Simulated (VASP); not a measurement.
Wanted: the native input for a VASP 6.6.1 run.

```
Task                   : single point
Functional             : PBE
Potentials or basis    : VASP PAW PBE potentials, release 64 (Zr_sv, S)
Cutoff                 : 500 eV
k mesh                 : 13 × 13 × 13
Occupations            : fermi-dirac, width 0.05 eV
Spin                   : no spin polarisation
Dipole correction      : no
Further INCAR settings : ALGO = Normal; EDIFF = 1e-06; NBANDS = 16
```

The structure of ZrS (zincblende type) lies in POSCAR:

```
ZrS
1.0
    0.0000000000      2.7745913369      2.7745913369
    2.7745913369      0.0000000000      2.7745913369
    2.7745913369      2.7745913369      0.0000000000
Zr S
1 1
Direct
    0.0000000000      0.0000000000      0.0000000000
    0.2500000000      0.2500000000      0.2500000000
```

One way to write it, as run:

INCAR

```
SYSTEM = ZrS
ALGO = Normal
EDIFF = 1E-6
ENCUT = 500
GGA = PE
GGA_COMPAT = .False.
ISIF = 2
ISMEAR = -1
LASPH = .True.
LCHARG = .True.
LELF = .True.
LREAL = .False.
LVHAR = .True.
LWAVE = .False.
NBANDS = 16
NELM = 120
PREC = Accurate
SIGMA = 0.05
```

KPOINTS

```
k-points
0
Gamma
  13 13 13
  0 0 0
```

Potentials or basis: VASP PAW PBE potentials, release 64 (Zr_sv, S).

Run with:

```bash
$ cat potpaw_PBE.64/Zr_sv/POTCAR potpaw_PBE.64/S/POTCAR > POTCAR
$ mpirun -np 1 vasp_std > vasp.out
```

Results of the run:

The pressure is 11.9 GPa and the band gap on the k mesh is zero (bands 9 and 10 overlap by 0.80 eV).

Caveat: the cell stands under pressure.

Wall time 54 s on 1 thread of Intel Xeon 8481C (shared host), peak memory 0.2 GiB.
